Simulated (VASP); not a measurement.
Runs of VASP 6.6.1 on MnAs. The structure is that of space group P6_3/mmc (No. 194), or close to it. The cells are those of the table. 

```csv
task,spin,cell,cutoff (eV),gap on the mesh (eV),pressure (GPa),moment (μB)
single point,"collinear, ferromagnetic start","a = 3.712, b = 3.712, c = 5.549 Å, angles 90.0, 90.0, 120.0°, 4 atoms",520,none,-2.0,6.05
single point,"collinear, ferromagnetic start","a = 3.603, b = 3.603, c = 5.438 Å, angles 90.0, 90.0, 120.0°, 4 atoms",520,none,(b),5.34
electric field gradients,"collinear, ferromagnetic start","a = 3.710, b = 3.710, c = 5.691 Å, angles 90.0, 90.0, 120.0°, 4 atoms",400,none,-4.0,(a)
single point,off,"a = 3.655, b = 3.655, c = 5.504 Å, angles 90.0, 90.0, 120.0°, 4 atoms",520,none,-14.2,-
```

Alike in all rows: level PBE; potentials or basis VASP PAW PBE potentials, release 64 (Mn_pv, As); k mesh 12 × 12 × 8; smearing gaussian 0.05 eV.

**Question.** Estimate the missing entries.

**Answer.** (a) 6.23; (b) 3.6.

Caveats: the run started ferromagnetic, and an antiferromagnetic order may lie lower in energy (at least some runs); the cell stands under tension (at least some runs); the cell stands under pressure (at least some runs).

A k mesh can miss the band edges, and the runs leave out spin-orbit coupling on As.

A gap of «none» marks levels without a gap at the run's occupations.

Cost: 4 timed runs behind this (inputs of 4 atoms) needed 3.8 to 10 min of wall time each, on one MPI rank of Intel Xeon (Emerald Rapids) or Intel Xeon 8259CL. Launch command: `mpirun -np 1 vasp_std > vasp.out`. The hosts were shared, so the times are rough.
